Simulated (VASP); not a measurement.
Wanted: the native input for a VASP 6.6.1 run.

| Property | Result |
| --- | --- |
| Task | single point |
| Functional | PBEsol |
| Potentials or basis | VASP PAW PBE potentials, release 64 (Co) |
| Cutoff | 520 eV |
| k mesh | 28 × 28 × 28 |
| Occupations | gaussian, width 0.1 eV |
| Spin | no spin polarisation |
| Dipole correction | no |
| Further INCAR settings | ALGO = Fast; EDIFF = 1e-07; NBANDS = 10 |

The structure of Co lies in POSCAR:

```
Co
1.0
   -1.3616542872      1.3616542872      1.3616542872
    1.3616542872     -1.3616542872      1.3616542872
    1.3616542872      1.3616542872     -1.3616542872
Co
1
Direct
    0.0000000000      0.0000000000      0.0000000000
```

This isn't the form of Co at room conditions, which is hcp.

These files were run (other wordings do the same):

INCAR

```
SYSTEM = Co
PREC = Accurate
ENCUT = 520
EDIFF = 1E-7
ISMEAR = 0
SIGMA = 0.1
LREAL = .FALSE.
LASPH = .TRUE.
NELM = 100
ALGO = Fast
ISIF = 2
LWAVE = .FALSE.
LCHARG = .FALSE.
GGA = PS
NBANDS = 10
```

KPOINTS

```
regular mesh
0
G
  28 28 28
  0 0 0
```

Potentials or basis: VASP PAW PBE potentials, release 64 (Co).

Launch:

```console
$ cat potpaw_PBE.64/Co/POTCAR > POTCAR
$ mpirun -np 1 vasp_std > vasp.out
```

Results of the run:

| Item | Value |
| --- | --- |
| Pressure | -1.0 GPa |
| Band gap on the k mesh | zero (an odd number of electrons rules out a gap without spin polarisation) |

Caveat: the PAW data sets were made with another functional, which shifts forces and pressure a little; the run has no spin polarisation.

Wall time 2.1 min on 1 thread of Intel Xeon 8259CL (shared host), peak memory 0.18 GiB.
